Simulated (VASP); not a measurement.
## MgSe (km): single point with PBEsol

Crystal: MgSe (km).

```
CELL_PARAMETERS angstrom
0.00000 2.96842 2.96842
2.96842 0.00000 2.96842
2.96842 2.96842 0.00000
ATOMIC_POSITIONS crystal
Mg 0.00000 0.00000 0.00000
Se 0.25000 0.25000 0.25000
```

- Program: VASP 6.6.1
- Task: single point
- Functional: PBEsol
- Potentials or basis: VASP PAW PBE potentials, release 64 (Mg, Se)
- Cutoff: 600 eV
- k mesh: 4 × 4 × 4
- Occupations: gaussian, width 0.02 eV
- Spin: no spin polarisation

| Property | Result |
| --- | --- |
| Pressure | 0.1 GPa |
| Band gap on the k mesh | 2.52 eV, direct |

Levels at points of the mesh, in eV from the valence-band top:
```
           k point  band 2  band 3  band 4  band 5  band 6  band 7
(0.00, 0.00, 0.00)    0.00    0.00    0.00    2.52    7.06    7.06
(0.50, 0.00, 0.00)   -3.27   -0.37   -0.37    4.14    6.85    6.85
(0.50, 0.50, 0.00)   -2.98   -1.13   -1.13    3.27    4.81   10.64
```

It used 13 s of CPU time on 1 thread of AMD EPYC 7R13 Processor (Zen 3), with other jobs on the host.

Caveat: the k points lie up to 0.46 Å⁻¹ apart; the PAW data sets were made with another functional, which shifts forces and pressure a little. A hybrid or GW would open this gap; PBEsol tends to underestimate it.
